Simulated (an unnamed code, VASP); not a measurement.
Given: the input of a run of VASP 6.6.1 on MnS.

File POSCAR:

```
MnS
1.0
    0.0000000000      2.6217488470      2.6217488470
    2.6217488470      0.0000000000      2.6217488470
    2.6217488470      2.6217488470      0.0000000000
Mn S
1 1
Direct
    0.0000000000      0.0000000000      0.0000000000
    0.5000000000      0.5000000000      0.5000000000
```

INCAR.step1

```
SYSTEM = MnS
ALGO = Normal ; EDIFF = 1E-4
ENCUT = 520 ; GGA = PE
ISMEAR = -1 ; ISPIN = 2
LASPH = .TRUE. ; LCHARG = .FALSE.
LMAXMIX = 4 ; LREAL = .FALSE.
LWAVE = .TRUE. ; MAGMOM = 4 0
NBANDS = 20 ; NELM = 150
PREC = Accurate ; SIGMA = 0.05
```

Contents of INCAR.step2:

```
SYSTEM = MnS
ALGO = Normal ; EDIFF = 1E-6
ENCUT = 520 ; ISIF = 2
ISMEAR = -1 ; ISPIN = 2
ISTART = 1 ; LASPH = .TRUE.
LCHARG = .FALSE. ; LMAXMIX = 4
LMIXTAU = .TRUE. ; LORBIT = 11
LREAL = .FALSE. ; LWAVE = .FALSE.
MAGMOM = 4 0 ; METAGGA = R2SCAN
NBANDS = 20 ; NELM = 150
PREC = Accurate ; SIGMA = 0.05
```

The input KPOINTS:

```
k-points
0
G
  9 9 9
  0 0 0
```

Potentials or basis: VASP PAW PBE potentials, release 64 (Mn_pv, S).

The run is started by

```sh
$ cat potpaw_PBE.64/Mn_pv/POTCAR potpaw_PBE.64/S/POTCAR > POTCAR
$ cp INCAR.step1 INCAR
$ mpirun -np 1 vasp_std > vasp.out
$ cp INCAR.step2 INCAR
$ mpirun -np 1 vasp_std > vasp.out
```

Problem. Translate it to the unnamed code. Potentials there: unnamed-code PAW.

Solution. As run (the cutoff follows the program's own potentials):

The input input.yaml:

```yaml
crystal:
  lattice:
    - [0.0, 2.621748847, 2.621748847]
    - [2.621748847, 0.0, 2.621748847]
    - [2.621748847, 2.621748847, 0.0]
  atoms:
    - { symbol: Mn, position: [0.0, 0.0, 0.0], spin: 4.0 }
    - { symbol: S, position: [0.5, 0.5, 0.5] }
hamiltonian:
  xc: r2scan
  pseudopotentials: { kind: paw }
magnetization:
  spin_polarized: true
kpoints:
  mp_grid: { grid: [9, 9, 9] }
scf:
  occupations: { method: fermi_dirac, width: 0.05 }
output:
  forces: true
  stress: true
  eigenvalues: true
```

Potentials or basis: unnamed-code PAW.

Run with:

```sh
$ dft run input.yaml --threads 2 --pin off --max-ram 5632MiB --backend cpu --events-out ev --progress --plain --runs-dir out
```

Both were run:

|  | VASP | unnamed code | unnamed code less VASP |
| --- | --- | --- | --- |
| gap on the k mesh at the Fermi level (eV) | none | none | - |
| pressure (GPa) | -1.1 | -1.1 | -0.03 |
| net moment per atom (μB) | 2.49 | 2.49 | 0.000 |
| size of the moment on the site where the two differ most (μB) | 0.13 | 0.18 | +0.045 |

VASP's potentials were made for PBE, not for r2SCAN. Site moments also hang on the region over which each program counts them. A gap of «none» marks a metal or a gap that the smearing closes. VASP's potentials hold 19 valence electrons a cell and the unnamed code's 21, so a difference there can come from the potentials and not from the codes.

Noted on the unnamed code's run: the magnetic or orbital state may not be the lowest.

How long it took:

- unnamed code: 6.7 s of wall time on 2 threads of an Arm Neoverse V1, started by `dft run input.yaml --threads 2 --pin off --max-ram 5632MiB --backend cpu --events-out ev --progress --plain --runs-dir out`.

Each run was timed once on a host shared with other jobs, which can slow it. A time includes anything else that the run computed. The unnamed code was a development build.
